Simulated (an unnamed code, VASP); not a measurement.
GeSe: VASP beside the unnamed code

```
Ge Se
1.0
    11.18242    0.00000    0.00000
     0.00000    3.87715    0.00000
     0.00000    0.00000    4.53686
Ge Se
4 4
Direct
  0.37363 0.75000 0.62182
  0.12637 0.25000 0.12182
  0.87363 0.75000 0.87818
  0.62637 0.25000 0.37818
  0.14741 0.75000 0.50144
  0.35259 0.25000 0.00144
  0.64741 0.75000 0.99856
  0.85259 0.25000 0.49856
```

Alike in both runs: functional PBE; k mesh 4 × 8 × 6; occupations gaussian, width 0.02 eV; no spin polarisation.

The unnamed code relaxed the structure, and its values are those at the end. VASP's run is a single point on that final structure, the one shown.

|  | VASP | unnamed code |
| --- | --- | --- |
| version | VASP 6.6.1 | unnamed code |
| potentials or method | VASP PAW PBE potentials, release 64 (Ge_d, Se) | scalar-relativistic, plane waves, PAW |
| plane-wave cutoff (eV) | 500 | 420 |
| valence electrons in the cell | 80 | 120 |

```tsv
	VASP	unnamed code	unnamed code less VASP
gap on the k mesh at the Fermi level (eV)	0.88	0.88	+0.007
least direct gap on the mesh (eV)	0.97	0.98	+0.009
pressure (GPa)	0.0	0.0	-0.02
rms of the force components (eV/Å)	0.009	0.002	-0.0073
```

VASP's potentials hold 80 valence electrons a cell and the unnamed code's 120, so a difference there can come from the potentials and not from the codes.

Cost of the runs:

|  | VASP | unnamed code |
| --- | --- | --- |
| wall time | not given | 9.1 min |
| run on | 1 core | 1 thread |
| processor | Intel Xeon Platinum 8488C (Sapphire Rapids) | Arm Neoverse V1 |
| launch command | `mpirun -np 1 vasp_std > vasp.out` | `dft run input.yaml --threads 1 --pin off --max-ram 2560MiB --backend cpu --events-out ev --progress --plain --runs-dir out` |

Each run was timed once on a shared host, so it is rough. The unnamed code's time covers its whole relaxation, of 7 steps. The unnamed code was a development build. These times show the scale of the cost.
